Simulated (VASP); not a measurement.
# CrO2 (P4_2/mnm) in VASP: further runs

Runs on CrO2. Level: PBE. Tasks: single point.

All numbers are computed with VASP 6.6.1; they aren't measurements. Logs are shortened: lines on timing, memory, paths and dates and some standing lists are left out, and cuts for length are marked.

### 1 The cell of the first run

Symmetry: P4_2/mnm, No. 136, tetragonal system. The conventional cell has a = 4.188 Å, b = 4.188 Å, c = 2.763 Å, α = 90.00°, β = 90.00°, γ = 90.00°. Within 2.4 Å of Cr (site symmetry mmm) lie 6 O at 1.78 to 1.82 Å. Within 2.4 Å of O (site symmetry m2m) lie 3 Cr at 1.78 to 1.82 Å and 1 O at 2.36 Å.

### 2 Single point, PBE, collinear spin

INCAR reads:

```
ALGO = Normal ; EDIFF = 1E-6
ENCUT = 600 ; GGA = PE
GGA_COMPAT = False ; ISIF = 2
ISMEAR = 0 ; ISPIN = 2
LASPH = True ; LCHARG = False
LMAXMIX = 4 ; LORBIT = 11
LREAL = False ; LWAVE = False
MAGMOM = 1.73 1.73 -0.06 -0.06 -0.06 -0.06 ; NBANDS = 37
NELM = 200 ; PREC = Accurate
SIGMA = 0.05
```

KPOINTS reads:

```
k-points
0
Gamma
  6 6 8
```

POSCAR reads:

```
CrO2
1.0
    4.1878728766      0.0000000000      0.0000000000
    0.0000000000      4.1878728766      0.0000000000
    0.0000000000      0.0000000000      2.7631814479
Cr O
2 4
Direct
    0.0000000000      0.0000000000      0.0000000000
    0.5000000000      0.5000000000      0.5000000000
    0.3010000000      0.3010000000      0.0000000000
    0.1990000000      0.8010000000      0.5000000000
    0.6990000000      0.6990000000      0.0000000000
    0.8010000000      0.1990000000      0.5000000000
```

Potentials or basis: VASP PAW PBE potentials, release 64 (Cr_pv, O).

Started as:

```
$ cat potpaw_PBE.64/Cr_pv/POTCAR potpaw_PBE.64/O/POTCAR > POTCAR
$ mpirun -np 1 vasp_std > vasp.out
```

OUTCAR:

```text
EDIFF = 1E-6
   ENCUT = 600
   GGA = PE
   ISIF = 2
   ISMEAR = 0
   ISPIN = 2
   LASPH = True
   LORBIT = 11
   LREAL = False
   NELM = 200
   PREC = Accurate

 ion  position               nearest neighbor table
   1  0.000  0.000  0.000-   3 1.78   5 1.78   4 1.82   6 1.82   4 1.82   6 1.82
   2  0.500  0.500  0.500-   4 1.78   6 1.78   5 1.82   3 1.82   3 1.82   5 1.82
   3  0.301  0.301  0.000-   1 1.78   2 1.82   2 1.82
   4  0.199  0.801  0.500-   2 1.78   1 1.82   1 1.82
   5  0.699  0.699  0.000-   1 1.78   2 1.82   2 1.82
   6  0.801  0.199  0.500-   2 1.78   1 1.82   1 1.82

  LATTYP: Found a simple tetragonal cell.
 ALAT       =     4.1878728766
 C/A-ratio  =     0.6598054739

  Lattice vectors:

 A1 = (   4.1878728766,   0.0000000000,   0.0000000000)
 A2 = (   0.0000000000,   4.1878728766,   0.0000000000)
 A3 = (   0.0000000000,   0.0000000000,   2.7631814479)

Analysis of symmetry for initial positions (statically):
=====================================================================
 Subroutine PRICEL returns:
 Original cell was already a primitive cell.

 Routine SETGRP: Setting up the symmetry group for a
 simple tetragonal supercell.

 Subroutine GETGRP returns: Found 16 space group operations
 (whereof  8 operations were pure point group operations)
 out of a pool of 16 trial point group operations.

The static configuration has the point symmetry D_2h.
 The point group associated with its full space group is D_4h.

Analysis of symmetry for dynamics (positions and initial velocities):
=====================================================================
 Subroutine PRICEL returns:
 Original cell was already a primitive cell.

 Routine SETGRP: Setting up the symmetry group for a
 simple tetragonal supercell.

 Subroutine GETGRP returns: Found 16 space group operations
 (whereof  8 operations were pure point group operations)
 out of a pool of 16 trial point group operations.

The dynamic configuration has the point symmetry D_2h.
 The point group associated with its full space group is D_4h.

Analysis of structural, dynamic, and magnetic symmetry:
=====================================================================
 Subroutine PRICEL returns:
 Original cell was already a primitive cell.

 Routine SETGRP: Setting up the symmetry group for a
 simple tetragonal supercell.

 Subroutine GETGRP returns: Found 16 space group operations
 (whereof  8 operations were pure point group operations)
 out of a pool of 16 trial point group operations.

The overall configuration has the point symmetry D_2h.
 The point group associated with its full space group is D_4h.

 Subroutine INISYM returns: Found 16 space group operations
 (whereof  8 operations are pure point group operations),
 and found     1 'primitive' translations

----------------------------------------------------------------------------------------

                                     Primitive cell

  volume of cell :      48.4614

  direct lattice vectors                    reciprocal lattice vectors
     4.187872877  0.000000000  0.000000000     0.238784708  0.000000000  0.000000000
     0.000000000  4.187872877  0.000000000     0.000000000  0.238784708  0.000000000
     0.000000000  0.000000000  2.763181448     0.000000000  0.000000000  0.361901677

  length of vectors
     4.187872877  4.187872877  2.763181448     0.238784708  0.238784708  0.361901677

  position of ions in fractional coordinates (direct lattice)
     0.000000000  0.000000000  0.000000000
     0.500000000  0.500000000  0.500000000
     0.301000000  0.301000000  0.000000000
     0.199000000  0.801000000  0.500000000
     0.699000000  0.699000000  0.000000000
     0.801000000  0.199000000  0.500000000

  ion indices of the primitive-cell ions
   primitive index   ion index
                 1           1
                 2           2
                 3           3
                 4           4
                 5           5
                 6           6

----------------------------------------------------------------------------------------

 KPOINTS: k-points

[... 47 lines left out ...]
  0.500000  0.000000  0.250000      4.000000
 [... further k-points ...]
   k-points           NKPTS =     50   k-points in BZ     NKDIM =     50   number of bands    NBANDS=     37
   number of dos      NEDOS =    301   number of ions     NIONS =      6
   total plane-waves  NPLWV =  31104
   dimension x,y,z NGX =    36 NGY =   36 NGZ =   24
   dimension x,y,z NGXF=    72 NGYF=   72 NGZF=   48
   ions per type =               2   4
   NGX,Y,Z   is equivalent  to a cutoff of  14.29, 14.29, 14.44 a.u.
   NGXF,Y,Z  is equivalent  to a cutoff of  28.58, 28.58, 28.88 a.u.
 SYSTEM =  unknown system
   PREC   = accura    normal or accurate (medium, high low for compatibility)
   ISTART =      0    job   : 0-new  1-cont  2-samecut
   ICHARG =      2    charge: 1-file 2-atom 10-const
   ISPIN  =      2    spin polarized calculation?
   LNONCOLLINEAR =      F non collinear calculations
   LSORBIT =      F    spin-orbit coupling
   LASPH  =      T    aspherical Exc in radial PAW
   ENCUT  =  600.0 eV  44.10 Ry    6.64 a.u.   8.36  8.36  5.52*2*pi/ulx,y,z
   NELM   =    200;   NELMIN=  2; NELMDL= -5     # of ELM steps
   EDIFF  = 0.1E-05   stopping-criterion for ELM
   LREAL  =      F    real-space projection
   EDIFFG = 0.1E-04   stopping-criterion for IOM
   NSW    =      0    number of steps for IOM
   IBRION =     -1    ionic relax: 0-MD 1-quasi-New 2-CG
   NFREE  =      0    steps in history (QN), initial steepest desc. (CG)
   ISIF   =      2    stress and relaxation
   ISYM   =      2    0-nonsym 1-usesym 2-fastsym
   POTIM  = 0.5000    time-step for ionic-motion
   TEBEG  =    0.0;   TEEND  =   0.0 temperature during run
   PSTRESS=    0.0 pullay stress
   NELECT =      48.0000    total number of electrons
   NUPDOWN=      -1.0000    fix difference up-down
   EMIN   =  10.00;   EMAX   =-10.00  energy-range for DOS
   EFERMI =   0.00;   METHOD = LEGACY
   ISMEAR =     0;   SIGMA  =   0.05  broadening in eV -4-tet -1-fermi 0-gaus
   EFERMI_NEDOS =   21; number of points for ismear=-14 and -15
   IALGO  =     38    algorithm
   IMIX   =      4    mixing-type and parameters
     AMIX     =   0.40;   BMIX     =  1.00
     AMIX_MAG =   1.60;   BMIX_MAG =  1.00
  volume/ion in A,a.u.               =       8.08        54.51
  Fermi-wavevector in a.u.,A,eV,Ry     =   1.631886  3.083817 36.233015  2.663051
  Thomas-Fermi vector in A             =   2.723948
   LORBIT       =     11    0 simple, 1 ext, 2 COOP (PROOUT), +10 PAW based schemes
   GGA     = PE    functional components
   LHFCALC =     F    Hartree Fock is set to
   AEXX    =    0.0000 exact exchange contribution
   IVDW    =     0    specifies the selected vdW correction
   LEPSILON=     F    determine dielectric tensor
   LRPA    =     F    only Hartree local field effects (RPA)
 spin polarized calculation
 Gauss-broadening in eV      SIGMA  =   0.05
  energy-cutoff  :      600.00
  volume of cell :       48.46
 maximum number of plane-waves:      1640
 NGX is ok and might be reduce to    36

 number of electron      48.0000014 magnetization       3.9999089

 Free energy of the ion-electron system (eV)
  ---------------------------------------------------
  ext. energy  EPLUGINS =         0.00000000
  ---------------------------------------------------
  free energy    TOTEN  =       -48.79944976 eV

  energy without entropy =      -48.79680010  energy(sigma->0) =      -48.79812493

 E-fermi :   8.1255     XC(G=0): -12.8573

 val. band max:        8.1178730944   @ k =   0.3333   0.3333   0.3750
 cond. band min:       8.1348357765   @ k =   0.0000   0.0000   0.5000
 fundamental gap:      0.0169626821
 Fermi energy:         8.1255216446

 spin component 1

 k-point     1 :       0.0000    0.0000    0.0000
  band No.  band energies     occupation
      1     -37.0582      1.00000
      2     -37.0582      1.00000
      3     -36.8771      1.00000
      4     -36.8771      1.00000
      5     -36.7842      1.00000
      6     -36.7538      1.00000
[... 925 lines left out ...]
     35      20.2137      0.00000
     36      20.2137      0.00000

 [... further k-points ...]

 spin component 2

 k-point     1 :       0.0000    0.0000    0.0000
  band No.  band energies     occupation
      1     -35.1830      1.00000
      2     -35.1830      1.00000
      3     -34.7921      1.00000
      4     -34.7921      1.00000
      5     -34.5351      1.00000
      6     -34.4994      1.00000
[... 925 lines left out ...]
     35      20.3815      0.00000
     36      20.3815      0.00000

 [... further k-points ...]

 [bands above 36 left out]

------------------------ aborting loop because EDIFF is reached ----------------------------------------

  FORCE on cell =-STRESS in cart. coord.  units (eV):
  Direction    XX          YY          ZZ          XY          YZ          ZX
  --------------------------------------------------------------------------------------
  -------------------------------------------------------------------------------------
  Total       18.1001790     18.1001790     20.1637404      0.0000000      0.0000000      0.0000000
  in kB      598.4075547    598.4075547    666.6306758      0.0000000      0.0000000      0.0000000
  external PRESSURE =     621.1485951 kB  Pullay stress =       0.0000000 kB

 VOLUME and BASIS-vectors are now :
 -----------------------------------------------------------------------------
  energy-cutoff  :      600.00
  volume of cell :       48.46
      direct lattice vectors                 reciprocal lattice vectors
     4.187872877  0.000000000  0.000000000     0.238784708  0.000000000  0.000000000
     0.000000000  4.187872877  0.000000000     0.000000000  0.238784708  0.000000000
     0.000000000  0.000000000  2.763181448     0.000000000  0.000000000  0.361901677

 POSITION                                       TOTAL-FORCE (eV/Angst)
 -----------------------------------------------------------------------------------
      0.00000      0.00000      0.00000         0.000000      0.000000      0.000000
      2.09394      2.09394      1.38159         0.000000      0.000000      0.000000
      1.26055      1.26055      0.00000        -0.093319     -0.093319      0.000000
      0.83339      3.35449      1.38159         0.093319     -0.093319      0.000000
      2.92732      2.92732      0.00000         0.093319      0.093319     -0.000000
      3.35449      0.83339      1.38159        -0.093319      0.093319     -0.000000
 -----------------------------------------------------------------------------------
    total drift:                                0.000000      0.000000      0.000000

  FREE ENERGIE OF THE ION-ELECTRON SYSTEM (eV)
  ---------------------------------------------------
  free  energy   TOTEN  =       -48.7994497594 eV

  energy  without entropy=      -48.7968000963  energy(sigma->0) =      -48.79812493

 total charge

# of ion       s       p       d       tot
------------------------------------------
    1        0.443   6.646   4.309  11.398
    2        0.443   6.646   4.309  11.398
    3        1.579   3.569   0.000   5.148
    4        1.579   3.569   0.000   5.148
    5        1.579   3.569   0.000   5.148
    6        1.579   3.569   0.000   5.148
--------------------------------------------------
tot          7.201  27.568   8.618  43.387

 magnetization (x)

# of ion       s       p       d       tot
------------------------------------------
    1        0.023   0.039   1.922   1.984
    2        0.023   0.039   1.922   1.984
    3       -0.002  -0.017   0.000  -0.019
    4       -0.002  -0.017   0.000  -0.019
    5       -0.002  -0.017   0.000  -0.019
    6       -0.002  -0.017   0.000  -0.019
--------------------------------------------------
tot          0.038   0.010   3.844   3.892
```

Wall time 3 min (1 thread of Oxide Virtual Turin-like, shared host); peak memory 0.27 GiB.

Results:

* Free energy: -48.7994 eV
* Pressure: 62.1 GPa
* Largest force: 0.132 eV/Å
* Band gap on the k mesh: zero (filled and empty bands overlap)
* Net moment: 4.00 μB per cell
* Site moments: Cr +1.98; O -0.02 μB
* Valence electrons inside the program's atomic spheres: Cr 11.40; O 5.15

Forces on the atoms (eV/Å):
```
Cr   0.000  0.000  0.000
Cr   0.000  0.000  0.000
O   -0.093 -0.093  0.000
O    0.093 -0.093  0.000
O    0.093  0.093  0.000
O   -0.093  0.093  0.000
```

Stress tensor (GPa, compression positive):
```
59.84  0.00  0.00
 0.00 59.84  0.00
 0.00  0.00 66.66
```

Levels at points of the mesh, in eV from the Fermi level:
Spin up:
| k point | band 23 | band 24 | band 25 | band 26 | band 27 | band 28 | band 29 | band 30 |
| --- | --- | --- | --- | --- | --- | --- | --- | --- |
| (0.00, 0.00, 0.00) | -1.56 | -1.36 | -1.34 | -1.34 | -1.09 | 1.54 | 1.80 | 4.48 |
| (0.50, 0.00, 0.00) | -0.88 | -0.88 | -0.27 | -0.27 | 0.41 | 0.41 | 4.02 | 4.02 |
| (0.50, 0.50, 0.00) | -1.80 | -1.80 | -1.30 | -1.30 | 1.07 | 1.07 | 3.71 | 3.71 |
| (0.00, 0.00, 0.50) | -0.67 | -0.67 | 0.01 | 0.01 | 0.87 | 0.87 | 3.18 | 3.18 |
| (0.50, 0.00, 0.50) | -1.75 | -1.75 | -0.67 | -0.67 | 1.12 | 1.12 | 2.36 | 2.36 |
| (0.50, 0.50, 0.50) | -0.66 | -0.66 | -0.37 | -0.37 | -0.05 | -0.05 | 3.74 | 3.74 |
Spin down:
| k point | band 20 | band 21 | band 22 | band 23 | band 24 | band 25 |
| --- | --- | --- | --- | --- | --- | --- |
| (0.00, 0.00, 0.00) | -1.81 | -1.81 | -1.30 | 0.46 | 0.55 | 0.87 |
| (0.50, 0.00, 0.00) | -3.64 | -2.30 | -2.30 | 1.36 | 1.36 | 1.74 |
| (0.50, 0.50, 0.00) | -3.12 | -2.73 | -2.73 | 0.53 | 0.53 | 0.90 |
| (0.00, 0.00, 0.50) | -4.77 | -3.23 | -3.23 | 1.59 | 1.59 | 2.01 |
| (0.50, 0.00, 0.50) | -4.01 | -2.74 | -2.74 | 0.22 | 0.22 | 2.05 |
| (0.50, 0.50, 0.50) | -3.24 | -2.09 | -2.09 | 1.09 | 1.09 | 1.84 |

Caveat: the stress differs along the axes, from 60 to 67 GPa; semilocal functionals often make such compounds metallic where correlation or magnetic order opens a gap, which also shifts bond lengths.

### 3 Single point, PBE, collinear spin, ferromagnetic start

This run uses another cell than the first one, of 9.50 Å³/atom.

INCAR reads:

```
SYSTEM = CrO2
PREC     = Accurate       ! precision mode
ENCUT    = 600            ! plane-wave cutoff, eV
EDIFF    = 1E-6           ! SCF threshold, eV
ISMEAR   = 0              ! smearing method
SIGMA    = 0.05           ! smearing width, eV
LREAL    = .False.        ! projectors in reciprocal space
LASPH    = .True.         ! aspherical terms in the spheres
NELM     = 200            ! most SCF steps
ALGO     = Normal         ! electronic algorithm
ISIF     = 2              ! what is computed and relaxed
LWAVE    = .False.        ! write WAVECAR
LCHARG   = .True.         ! write CHGCAR
ISPIN    = 2              ! spin polarisation
MAGMOM   = 3 3 0 0 0 0    ! initial moments
LORBIT   = 11             ! projections on sites
LMAXMIX  = 4              ! l up to which the mixer works
GGA      = PE             ! functional
LELF     = .True.         ! ELF
LVHAR    = .True.       
NBANDS   = 37             ! bands
GGA_COMPAT= .False.
```

KPOINTS reads:

```
regular mesh
0
Gamma
  6 6 8
  0 0 0
```

POSCAR, as its differences from that of step 2:

```diff
@@ -2,5 +2,5 @@
 1.0
-    4.1878728766      0.0000000000      0.0000000000
-    0.0000000000      4.1878728766      0.0000000000
-    0.0000000000      0.0000000000      2.7631814479
+    4.4210000000      0.0000000000      0.0000000000
+    0.0000000000      4.4210000000      0.0000000000
+    0.0000000000      0.0000000000      2.9170000000
 Cr O
```

Potentials or basis: VASP PAW PBE potentials, release 64 (Cr_pv, O).

Started as:

```
$ cat potpaw_PBE.64/Cr_pv/POTCAR potpaw_PBE.64/O/POTCAR > POTCAR
$ mpirun -np 1 vasp_std > vasp.out
```

It took 4.9 min on 1 thread of Oxide Virtual Turin-like, shared host; peak memory 0.28 GiB.

The run converged. Its results:

| Item | Value |
| --- | --- |
| Free energy | -50.3476 eV |
| Pressure | 2.7 GPa |
| Largest force | 0.264 eV/Å |
| Band gap on the k mesh | zero (filled and empty bands overlap) |
| Net moment | 4.00 μB per cell |
| Site moments | Cr +2.10; O -0.07 μB |
| Valence electrons inside the program's atomic spheres | Cr 10.86; O 5.03 |

Forces in eV/Å, atoms in the order of the input:
```
Cr   0.000  0.000  0.000
Cr   0.000  0.000  0.000
O    0.187  0.187  0.000
O   -0.187  0.187  0.000
O   -0.187 -0.187  0.000
O    0.187 -0.187  0.000
```

Stress tensor (GPa, compression positive):
```
2.98 0.00 0.00
0.00 2.98 0.00
0.00 0.00 2.24
```

Levels at points of the mesh, in eV from the Fermi level:
Spin up:
| k point | band 23 | band 24 | band 25 | band 26 | band 27 | band 28 | band 29 | band 30 |
| --- | --- | --- | --- | --- | --- | --- | --- | --- |
| (0.00, 0.00, 0.00) | -1.20 | -1.17 | -1.13 | -1.13 | -0.60 | 1.17 | 1.22 | 3.73 |
| (0.50, 0.00, 0.00) | -0.82 | -0.82 | -0.27 | -0.27 | 0.36 | 0.36 | 3.38 | 3.38 |
| (0.50, 0.50, 0.00) | -1.51 | -1.51 | -1.11 | -1.11 | 0.93 | 0.93 | 2.79 | 2.79 |
| (0.00, 0.00, 0.50) | -0.67 | -0.67 | 0.05 | 0.05 | 0.75 | 0.75 | 2.53 | 2.53 |
| (0.50, 0.00, 0.50) | -1.42 | -1.42 | -0.67 | -0.67 | 0.95 | 0.95 | 1.67 | 1.67 |
| (0.50, 0.50, 0.50) | -0.67 | -0.67 | -0.17 | -0.17 | 0.03 | 0.03 | 2.92 | 2.92 |
Spin down:
```
           k point  band 20  band 21  band 22  band 23  band 24  band 25
(0.00, 0.00, 0.00)    -1.36    -1.36    -0.89     0.90     0.95     1.22
(0.50, 0.00, 0.00)    -2.86    -1.70    -1.70     1.59     1.59     1.86
(0.50, 0.50, 0.00)    -2.51    -2.22    -2.22     0.96     0.96     1.24
(0.00, 0.00, 0.50)    -3.61    -2.54    -2.54     1.68     1.68     2.15
(0.50, 0.00, 0.50)    -3.09    -2.04    -2.04     0.70     0.70     2.18
(0.50, 0.50, 0.50)    -2.40    -1.60    -1.60     1.33     1.33     1.98
```

Caveat: semilocal functionals often make such compounds metallic where correlation or magnetic order opens a gap, which also shifts bond lengths; the run started ferromagnetic, and an antiferromagnetic order may lie lower in energy. With open d or f shells a metallic result of PBE can be an artefact of self-interaction; +U or a hybrid may open a gap.
